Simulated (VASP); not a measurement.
Wanted: the native input for a VASP 6.6.1 run.

```
Task                   : single point
Functional             : PBE
Potentials or basis    : VASP PAW PBE potentials, release 64 (Te, Mo_sv)
Cutoff                 : 500 eV
k mesh                 : 8 × 8 × 2
Occupations            : gaussian, width 0.05 eV
Spin                   : no spin polarisation
Dipole correction      : no
Further INCAR settings : ALGO = Normal; EDIFF = 1e-06; NBANDS = 35
```

The structure of Te2Mo lies in POSCAR:

```
Te2Mo
1.0
    3.5182000000      0.0000000000      0.0000000000
   -1.7591000000      3.0468510000      0.0000000000
    0.0000000000      0.0000000000     13.9736000000
Te Mo
4 2
Direct
    0.3333333333      0.6666666667      0.6210000000
    0.6666666667      0.3333333333      0.1210000000
    0.3333333333      0.6666666667      0.8790000000
    0.6666666667      0.3333333333      0.3790000000
    0.3333333333      0.6666666667      0.2500000000
    0.6666666667      0.3333333333      0.7500000000
```

These files were run (other wordings do the same):

INCAR

```
ALGO = Normal
EDIFF = 1E-6
ENCUT = 500
GGA = PE
GGA_COMPAT = F
ISIF = 2
ISMEAR = 0
LASPH = T
LCHARG = F
LREAL = F
LWAVE = F
NBANDS = 35
NELM = 120
PREC = Accurate
SIGMA = 0.05
```

KPOINTS

```
k-points
0
Gamma
  8 8 2
```

Potentials or basis: VASP PAW PBE potentials, release 64 (Te, Mo_sv).

Launch:

```console
$ cat potpaw_PBE.64/Te/POTCAR potpaw_PBE.64/Mo_sv/POTCAR > POTCAR
$ mpirun -np 1 vasp_std > vasp.out
```

Results of the run:

```json
{"Pressure": "2.9 GPa", "Largest force": "0.188 eV/Å", "Band gap on the k mesh": "0.80 eV (least direct gap 1.21 eV)"}
```

Caveat: spin-orbit coupling is left out, which moves the levels of the heavy elements; this functional lacks dispersion, which binds layers or chains, so the pressure and a relaxed spacing across them are unreliable.

Wall time 2.3 min on 1 thread of Intel Xeon 8481C, with other jobs on the host, peak memory 0.32 GiB.
